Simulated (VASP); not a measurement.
# Be24NO in VASP: single point with PBE

Aim: the single point of Be24NO with PBE.

All numbers are computed with VASP 6.6.1; they aren't measurements. Logs are shortened: lines on timing, memory, paths and dates and some standing lists are left out, and cuts for length are marked.

### Step 1. The cell of the first run

The cell holds a slab with vacuum, 26 atoms: a = 4.525 Å, b = 7.134 Å, c = 22.369 Å, α = 90.00°, β = 90.00°, γ = 90.00°.

### Step 2. Single point, PBE, collinear spin, ferromagnetic start

INCAR

```
  ALGO = Normal
  DIPOL = 0.5 0.5 0.293
  EDIFF = 1E-6
  ENCUT = 520
  GGA = PE
  GGA_COMPAT = False
  IDIPOL = 3
  ISIF = 2
  ISMEAR = 0
  ISPIN = 2
  LASPH = True
  LCHARG = False
  LDIPOL = True
  LORBIT = 11
  LREAL = False
  LWAVE = False
  MAGMOM = 0 0 0 0 0 0 0 0 0 0 0 0 0 0 0 0 0 0 0 0 0 0 0 0 1 0
  NBANDS = 52
  NELM = 200
  NELMDL = -8
  PREC = Accurate
  SIGMA = 0.1
```

KPOINTS

```
k-points
0
Gamma
  6 4 1
```

POSCAR

```
Be24NO
1.0
    4.5254381411      0.0000000000      0.0000000000
    0.0000000000      7.1336190820      0.0000000000
    0.0000000000      0.0000000000     22.3685529248
Be N O
24 1 1
Direct
    0.0000000000      0.3750000000      0.1788224752
    0.0000000000      0.8750000000      0.1788224752
    0.5000000000      0.3750000000      0.1788224752
    0.5000000000      0.8750000000      0.1788224752
    0.2500000000      0.1250000000      0.2080237711
    0.2500000000      0.6250000000      0.2080237711
    0.7500000000      0.1250000000      0.2080237711
    0.7500000000      0.6250000000      0.2080237711
    0.2500000000      0.3750000000      0.2664263628
    0.2500000000      0.8750000000      0.2664263628
    0.7500000000      0.3750000000      0.2664263628
    0.7500000000      0.8750000000      0.2664263628
    0.0000000000      0.1250000000      0.2903069137
    0.0000000000      0.6250000000      0.2903069137
    0.5000000000      0.1250000000      0.2903069137
    0.5000000000      0.6250000000      0.2903069137
    0.0000000000      0.3750000000      0.3546814205
    0.0000000000      0.8750000000      0.3546814205
    0.5000000000      0.3750000000      0.3546814205
    0.5000000000      0.8750000000      0.3546814205
    0.2500000000      0.1250000000      0.3741213369
    0.2500000000      0.6250000000      0.3741213369
    0.7500000000      0.1250000000      0.3741213369
    0.7500000000      0.6250000000      0.3741213369
    0.7500000000      0.4583333333      0.4331327537
    0.7500000000      0.4583333333      0.4858853839
```

Potentials or basis: VASP PAW PBE potentials, release 64 (Be, N, O).

The run is started by

```bash
> cat potpaw_PBE.64/Be/POTCAR potpaw_PBE.64/N/POTCAR potpaw_PBE.64/O/POTCAR > POTCAR
> mpirun -np 1 vasp_std > vasp.out
```

OUTCAR:

```text
EDIFF = 1E-6
   ENCUT = 520
   GGA = PE
   ISIF = 2
   ISMEAR = 0
   ISPIN = 2
   LASPH = True
   LORBIT = 11
   LREAL = False
   NELM = 200
   NELMDL = -8
   PREC = Accurate

 ion  position               nearest neighbor table
   1  0.000  0.375  0.179-   5 2.21   6 2.21   7 2.21   8 2.21   9 2.26  11 2.26   3 2.26   3 2.26

   2  0.000  0.875  0.179-   5 2.21   6 2.21   7 2.21   8 2.21  10 2.26  12 2.26   4 2.26   4 2.26

   3  0.500  0.375  0.179-   5 2.21   6 2.21   7 2.21   8 2.21   9 2.26  11 2.26   1 2.26   1 2.26
[... 39 lines left out ...]
  23  0.750  0.125  0.374-  17 2.16  18 2.16  19 2.16  20 2.16  13 2.19  15 2.19  21 2.26  21 2.26

  24  0.750  0.625  0.374-  25 1.78  18 2.16  19 2.16  20 2.16  17 2.16  16 2.19  14 2.19  22 2.26
                            22 2.26
  25  0.750  0.458  0.433-  26 1.18  24 1.78
  26  0.750  0.458  0.486-  25 1.18

  LATTYP: Found a simple orthorhombic cell.
 ALAT       =     4.5254381411
 B/A-ratio  =     1.5763377732
 C/A-ratio  =     4.9428480132

  Lattice vectors:

 A1 = (   4.5254381411,   0.0000000000,   0.0000000000)
 A2 = (   0.0000000000,   7.1336190820,   0.0000000000)
 A3 = (   0.0000000000,   0.0000000000,  22.3685529248)

Analysis of symmetry for initial positions (statically):
=====================================================================
 Subroutine PRICEL returns:
 Original cell was already a primitive cell.

 Routine SETGRP: Setting up the symmetry group for a
 simple orthorhombic supercell.

 Subroutine GETGRP returns: Found  2 space group operations
 (whereof  1 operations were pure point group operations)
 out of a pool of  8 trial point group operations.

The static configuration has the point symmetry C_1 .
 The point group associated with its full space group is C_1h.

Analysis of symmetry for dynamics (positions and initial velocities):
=====================================================================
 Subroutine PRICEL returns:
 Original cell was already a primitive cell.

 Routine SETGRP: Setting up the symmetry group for a
 simple orthorhombic supercell.

 Subroutine GETGRP returns: Found  2 space group operations
 (whereof  1 operations were pure point group operations)
 out of a pool of  8 trial point group operations.

The dynamic configuration has the point symmetry C_1 .
 The point group associated with its full space group is C_1h.

Analysis of structural, dynamic, and magnetic symmetry:
=====================================================================
 Subroutine PRICEL returns:
 Original cell was already a primitive cell.

 Routine SETGRP: Setting up the symmetry group for a
 simple orthorhombic supercell.

 Subroutine GETGRP returns: Found  2 space group operations
 (whereof  1 operations were pure point group operations)
 out of a pool of  8 trial point group operations.

The overall configuration has the point symmetry C_1 .
 The point group associated with its full space group is C_1h.

 Subroutine INISYM returns: Found  2 space group operations
 (whereof  1 operations are pure point group operations),
 and found     1 'primitive' translations

----------------------------------------------------------------------------------------

                                     Primitive cell

  volume of cell :     722.1184

  direct lattice vectors                    reciprocal lattice vectors
     4.525438141  0.000000000  0.000000000     0.220973079  0.000000000  0.000000000
     0.000000000  7.133619082  0.000000000     0.000000000  0.140181300  0.000000000
     0.000000000  0.000000000 22.368552925     0.000000000  0.000000000  0.044705619

  length of vectors
     4.525438141  7.133619082 22.368552925     0.220973079  0.140181300  0.044705619

  position of ions in fractional coordinates (direct lattice)
     0.000000000  0.375000000  0.178822475
     0.000000000  0.875000000  0.178822475
     0.500000000  0.375000000  0.178822475
     0.500000000  0.875000000  0.178822475
     0.250000000  0.125000000  0.208023771
     0.250000000  0.625000000  0.208023771
[... 97 lines left out ...]
   NGXF,Y,Z  is equivalent  to a cutoff of  26.45, 25.17, 24.97 a.u.
 SYSTEM =  unknown system
   PREC   = accura    normal or accurate (medium, high low for compatibility)
   ISTART =      0    job   : 0-new  1-cont  2-samecut
   ICHARG =      2    charge: 1-file 2-atom 10-const
   ISPIN  =      2    spin polarized calculation?
   LNONCOLLINEAR =      F non collinear calculations
   LSORBIT =      F    spin-orbit coupling
   LASPH  =      T    aspherical Exc in radial PAW
   ENCUT  =  520.0 eV  38.22 Ry    6.18 a.u.   8.41 13.26 41.59*2*pi/ulx,y,z
   NELM   =    200;   NELMIN=  2; NELMDL= -8     # of ELM steps
   EDIFF  = 0.1E-05   stopping-criterion for ELM
   LREAL  =      F    real-space projection
   EDIFFG = 0.1E-04   stopping-criterion for IOM
   NSW    =      0    number of steps for IOM
   IBRION =     -1    ionic relax: 0-MD 1-quasi-New 2-CG
   NFREE  =      0    steps in history (QN), initial steepest desc. (CG)
   ISIF   =      2    stress and relaxation
   ISYM   =      2    0-nonsym 1-usesym 2-fastsym
   POTIM  = 0.5000    time-step for ionic-motion
   TEBEG  =    0.0;   TEEND  =   0.0 temperature during run
   PSTRESS=    0.0 pullay stress
   NELECT =      59.0000    total number of electrons
   NUPDOWN=      -1.0000    fix difference up-down
   EMIN   =  10.00;   EMAX   =-10.00  energy-range for DOS
   EFERMI =   0.00;   METHOD = LEGACY
   ISMEAR =     0;   SIGMA  =   0.10  broadening in eV -4-tet -1-fermi 0-gaus
   EFERMI_NEDOS =   21; number of points for ismear=-14 and -15
   IALGO  =     38    algorithm
   IMIX   =      4    mixing-type and parameters
     AMIX     =   0.40;   BMIX     =  1.00
     AMIX_MAG =   1.60;   BMIX_MAG =  1.00
  volume/ion in A,a.u.               =      27.77       187.43
  Fermi-wavevector in a.u.,A,eV,Ry     =   0.710378  1.342419  6.865997  0.504637
  Thomas-Fermi vector in A             =   1.797209
   LORBIT       =     11    0 simple, 1 ext, 2 COOP (PROOUT), +10 PAW based schemes
   GGA     = PE    functional components
   LHFCALC =     F    Hartree Fock is set to
   AEXX    =    0.0000 exact exchange contribution
   IVDW    =     0    specifies the selected vdW correction
   LEPSILON=     F    determine dielectric tensor
   LRPA    =     F    only Hartree local field effects (RPA)
 spin polarized calculation
 Gauss-broadening in eV      SIGMA  =   0.10
  energy-cutoff  :      520.00
  volume of cell :      722.12
 maximum number of plane-waves:     19505
 NGX is ok and might be reduce to    36

 dipolmoment           0.000000      0.000000     -0.000647 electrons x Angstroem

 number of electron      59.0000007 magnetization       0.0000805

 dipolmoment           0.000000      0.000000      0.110744 electrons x Angstroem

 Free energy of the ion-electron system (eV)
  ---------------------------------------------------
  ext. energy  EPLUGINS =         0.00000000
  ---------------------------------------------------
  free energy    TOTEN  =       -95.91259183 eV

  energy without entropy =      -95.88652440  energy(sigma->0) =      -95.89955811

 E-fermi :  -1.4914     XC(G=0):  -3.9170

 val. band max:       -1.5507828393   @ k =   0.1667   0.2500   0.0000
 cond. band min:      -1.4581204223   @ k =   0.3333   0.0000   0.0000
 fundamental gap:      0.0926624170
 Fermi energy:        -1.4914007256

 spin component 1

 k-point     1 :       0.0000    0.0000    0.0000
  band No.  band energies     occupation
      1     -27.2091      1.00000
      2     -14.4616      1.00000
      3     -11.8425      1.00000
      4     -10.1965      1.00000
      5      -9.7971      1.00000
      6      -9.6882      1.00000
[... 517 lines left out ...]
     40       2.8538      0.00000
     41       2.8653      0.00000
 Fermi energy:        -1.4914007256

 spin component 2

 k-point     1 :       0.0000    0.0000    0.0000
  band No.  band energies     occupation
      1     -27.2091      1.00000
      2     -14.4616      1.00000
      3     -11.8425      1.00000
      4     -10.1965      1.00000
      5      -9.7971      1.00000
      6      -9.6882      1.00000
[... 517 lines left out ...]
     40       2.8539      0.00000
     41       2.8654      0.00000
 [bands above 41 left out]

------------------------ aborting loop because EDIFF is reached ----------------------------------------

 vacuum level on the upper side and lower side of the slab       (xc-potential included)         0.305        -0.301

  FORCE on cell =-STRESS in cart. coord.  units (eV):
  Direction    XX          YY          ZZ          XY          YZ          ZX
  --------------------------------------------------------------------------------------
  -------------------------------------------------------------------------------------
  Total       -0.6612081     -4.0507065      1.0223772      0.0000000      1.1025780      0.0000000
  in kB       -1.4670345     -8.9873763      2.2683668      0.0000000      2.4463099      0.0000000
  external PRESSURE =      -2.7286813 kB  Pullay stress =       0.0000000 kB

 VOLUME and BASIS-vectors are now :
 -----------------------------------------------------------------------------
  energy-cutoff  :      520.00
  volume of cell :      722.12
      direct lattice vectors                 reciprocal lattice vectors
     4.525438141  0.000000000  0.000000000     0.220973079  0.000000000  0.000000000
     0.000000000  7.133619082  0.000000000     0.000000000  0.140181300  0.000000000
     0.000000000  0.000000000 22.368552925     0.000000000  0.000000000  0.044705619

 POSITION                                       TOTAL-FORCE (eV/Angst)
 -----------------------------------------------------------------------------------
      0.00000      2.67511      4.00000        -0.001716     -0.028867      0.476793
      0.00000      6.24192      4.00000         0.017226      0.009445      0.448623
      2.26272      2.67511      4.00000         0.001716     -0.028867      0.476793
      2.26272      6.24192      4.00000        -0.017226      0.009445      0.448623
      1.13136      0.89170      4.65319         0.000000      0.040132     -0.735875
      1.13136      4.45851      4.65319         0.000000      0.009720     -0.769713
[... 18 lines left out ...]
      3.39408      3.26958      9.68855         0.000000      1.652994     -3.635790
      3.39408      3.26958     10.86855         0.000000     -0.738000      2.524426
 -----------------------------------------------------------------------------------
    total drift:                                0.000000      0.000001      0.001325

  FREE ENERGIE OF THE ION-ELECTRON SYSTEM (eV)
  ---------------------------------------------------
  free  energy   TOTEN  =       -95.9125918253 eV

  energy  without entropy=      -95.8865244011  energy(sigma->0) =      -95.89955811

 vacuum level on the upper side and lower side of the slab         3.590         2.954

 total charge

# of ion       s       p       d       tot
------------------------------------------
    1        0.415   0.601   0.000   1.016
    2        0.412   0.604   0.000   1.016
    3        0.415   0.601   0.000   1.016
    4        0.412   0.604   0.000   1.016
    5        0.421   0.737   0.000   1.158
    6        0.421   0.737   0.000   1.158
[... 18 lines left out ...]
   25        1.286   2.444   0.000   3.730
   26        1.609   3.466   0.000   5.075
--------------------------------------------------
tot         12.961  23.027   0.000  35.987

 magnetization (x)

# of ion       s       p       d       tot
------------------------------------------
    1        0.000   0.000   0.000   0.000
    2        0.000   0.000   0.000   0.000
    3        0.000   0.000   0.000   0.000
    4        0.000   0.000   0.000   0.000
    5       -0.000  -0.000   0.000  -0.000
    6       -0.000  -0.000   0.000  -0.000
[... 18 lines left out ...]
   25       -0.000  -0.000   0.000  -0.000
   26        0.000  -0.000   0.000  -0.000
--------------------------------------------------
tot          0.000   0.000   0.000   0.000
```

Run time: 61 min. Hardware: 1 thread of Oxide Virtual Turin-like, shared host; peak memory 1.3 GiB.

What came out:

| Property | Result |
| --- | --- |
| Free energy | -95.9126 eV |
| Largest force | 3.994 eV/Å |
| Net moment | 0.00 μB per cell |
| Valence electrons inside the program's atomic spheres | Be 1.02, 1.16, 1.17, 1.18, 1.21, 1.14, 1.08, 1.07 (each value once); N 3.73; O 5.08 |

Forces in eV/Å, atoms in the order of the input:
```
Be  -0.002 -0.029  0.477
Be   0.017  0.009  0.449
Be   0.002 -0.029  0.477
Be  -0.017  0.009  0.449
Be   0.000  0.040 -0.736
Be   0.000  0.010 -0.770
Be   0.000  0.026 -0.735
Be   0.000 -0.050 -0.535
Be   0.000 -0.059 -0.006
Be   0.000 -0.010  0.255
Be   0.000 -0.033  0.304
Be   0.000 -0.005  0.148
Be  -0.004  0.017  0.036
Be  -0.089 -0.069  0.195
Be   0.004  0.017  0.036
Be   0.089 -0.069  0.195
Be   0.442 -0.415  0.057
Be   0.015  0.139  0.030
Be  -0.442 -0.415  0.057
Be  -0.015  0.139  0.030
Be   0.000  0.047 -0.055
Be   0.000  0.065 -0.279
Be   0.000 -0.112  0.036
Be   0.000 -0.139  0.995
N    0.000  1.653 -3.636
O    0.000 -0.738  2.524
```

Caveat: the standard files for N, O and F lose accuracy on very short bonds.
